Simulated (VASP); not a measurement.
A run of VASP 6.6.1 is set up as follows.

INCAR

```
SYSTEM = Al63GeN64
  ALGO = Normal
  EDIFF = 1E-6
  ENCUT = 520
  GGA = PE
  GGA_COMPAT = .FALSE.
  ISIF = 2
  ISMEAR = 0
  LASPH = .TRUE.
  LCHARG = .TRUE.
  LELF = .TRUE.
  LREAL = Auto
  LVHAR = .TRUE.
  LWAVE = .FALSE.
  NBANDS = 332
  NELECT = 522.0
  NELM = 120
  PREC = Accurate
  SIGMA = 0.01
```

File KPOINTS:

```
k-points
0
G
  1 1 1
  0 0 0
```

File POSCAR:

```
Al63GeN64
1.0
   12.4480000001      0.0000000000      0.0000000000
   -6.2240000000     10.7802842264      0.0000000000
    0.0000000000      0.0000000000      9.9600000000
Ge Al N
1 63 64
Direct
    0.0833333333      0.1666666667      0.0008680233
    0.0833333333      0.1666666667      0.5006115606
    0.0820329734      0.4180204086      0.0008645974
    0.0830675182      0.4170336280      0.5000479954
    0.0833419151      0.6666709576     -0.0002739242
    0.0832101580      0.6666050790      0.4998889750
[... 120 lines left out ...]
    0.9166734615      0.8333469231      0.4413048635
    0.9167400296      0.8334800592      0.9410088934
```

Potentials or basis: VASP PAW PBE potentials, release 64 (Ge_d, Al, N).

Command:

```console
$ cat potpaw_PBE.64/Ge_d/POTCAR potpaw_PBE.64/Al/POTCAR potpaw_PBE.64/N/POTCAR > POTCAR
$ mpirun -np 1 vasp_gam > vasp.out
```

Estimate the largest force.

0.025 eV/Å.

Caveat: the k points lie up to 0.63 Å⁻¹ apart; the cell carries a net charge on a neutralising background, which shifts energy and pressure.

The PBE single point behind this (128 atoms in its input) needed 22 min of wall time on one MPI rank of AMD EPYC 7R43 (Zen 3). The host was shared with other jobs.
